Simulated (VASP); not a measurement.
Wanted: the native input for a VASP 6.6.1 run.

| Property | Result |
| --- | --- |
| Task | single point |
| Functional | PBEsol |
| Potentials or basis | VASP PAW PBE potentials, release 64 (Al) |
| Cutoff | 520 eV |
| k mesh | 12 × 12 × 2 |
| Occupations | gaussian, width 0.1 eV |
| Spin | no spin polarisation |
| Dipole correction | no |
| Further INCAR settings | ALGO = Normal; EDIFF = 1e-06; NBANDS = 30 |

The structure of Al (an interface model) lies in POSCAR:

```
Al
1.0
    2.8394492406      0.0000000000      0.0000000000
   -1.4197246203      2.4590351751      0.0000000000
    0.0000000000      0.0000000000     27.8208071604
Al
12
Direct
    0.0000000000      0.0000000000      0.0000000000
    0.3333333333      0.6666666667      0.0833333333
    0.6666666667      0.3333333333      0.1666666667
    1.0000000000      1.0000000000      0.2500000000
    0.3333333333      0.6666666667      0.3333333333
    0.6666666667      0.3333333333      0.4166666667
    0.3333333333      0.6666666667      0.9166666667
    0.6666666667      0.3333333333      0.8333333333
    1.0000000000      1.0000000000      0.7500000000
    0.3333333333      0.6666666667      0.6666666667
    0.6666666667      0.3333333333      0.5833333333
    1.0000000000      1.0000000000      0.5000000000
```

One way to write it, as run:

INCAR

```
SYSTEM = Al
  PREC = Accurate
  ENCUT = 520
  EDIFF = 1E-6
  ISMEAR = 0
  SIGMA = 0.1
  LREAL = .FALSE.
  LASPH = .TRUE.
  NELM = 80
  ALGO = Normal
  ISIF = 2
  LWAVE = .FALSE.
  LCHARG = .FALSE.
  GGA = PS
  NBANDS = 30
```

KPOINTS

```
Automatic mesh
0
G
  12 12 2
  0 0 0
```

Potentials or basis: VASP PAW PBE potentials, release 64 (Al).

Command:

```console
$ cat potpaw_PBE.64/Al/POTCAR > POTCAR
$ mpirun -np 1 vasp_std > vasp.out
```

It gave:

```yaml
Pressure: 0.0 GPa
Largest_force: 0.079 eV/Å
Band_gap_on_the_k_mesh: zero (bands 18 and 19 overlap by 5.67 eV)
```

Caveat: the PAW data sets were made with another functional, which shifts forces and pressure a little.

Wall time 2.3 min on 1 thread of AMD EPYC 9R45 96-Core Processor (Zen 5), on a shared host, peak memory 0.36 GiB.
